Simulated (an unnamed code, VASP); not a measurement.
## MgS in VASP and in the unnamed code

```
CELL_PARAMETERS angstrom
0.00000 2.59084 2.55206
2.59084 0.00000 2.55206
2.59084 2.59084 0.00000
ATOMIC_POSITIONS crystal
Mg 0.00000 0.00000 0.00000
S 0.50000 0.50000 0.50000
```

Change from the starting cell: strained cell.

Alike in both runs: functional LDA; k mesh 6 × 6 × 6; occupations gaussian, width 0.02 eV; no spin polarisation.

The unnamed code relaxed the structure, and its values are those at the end. VASP's run is a single point on that final structure, the one shown.

|  | VASP | unnamed code |
| --- | --- | --- |
| version | VASP 6.6.1 | unnamed code |
| potentials or method | VASP PAW LDA potentials, release 64 (Mg, S), cutoff 600 eV | scalar-relativistic, plane waves, PAW |
| valence electrons in the cell | 8 | 16 |

```tsv
	VASP	unnamed code	unnamed code less VASP
gap on the k mesh at the Fermi level (eV)	2.54	2.54	+0.002
least direct gap on the mesh (eV)	3.69	3.68	-0.012
pressure (GPa)	-1.7	-1.2	+0.59
```

LDA's correlation is that of Perdew and Zunger in VASP and of Perdew and Wang (1992) in the unnamed code. VASP's potentials hold 8 valence electrons a cell and the unnamed code's 16, so a difference there can come from the potentials and not from the codes. The unnamed code's warnings: stress scf threshold loose.

How long it took:

|  | VASP | unnamed code |
| --- | --- | --- |
| wall time | not given | 0.62 s |
| run on | 1 core | 4 threads |
| processor | Intel Xeon 6975P-C | Intel Xeon Platinum 8259CL (Skylake/Cascade Lake) |
| launch command | `mpirun -np 1 vasp_std > vasp.out` | `dft run input.yaml --threads 4 --pin off --max-ram 10240MiB --backend cpu --events-out ev --progress --plain --runs-dir out` |

Each run was timed once on a host shared with other jobs, which can slow it. The unnamed code's time covers its whole relaxation. The unnamed code was a development build. These times show the scale of the cost.
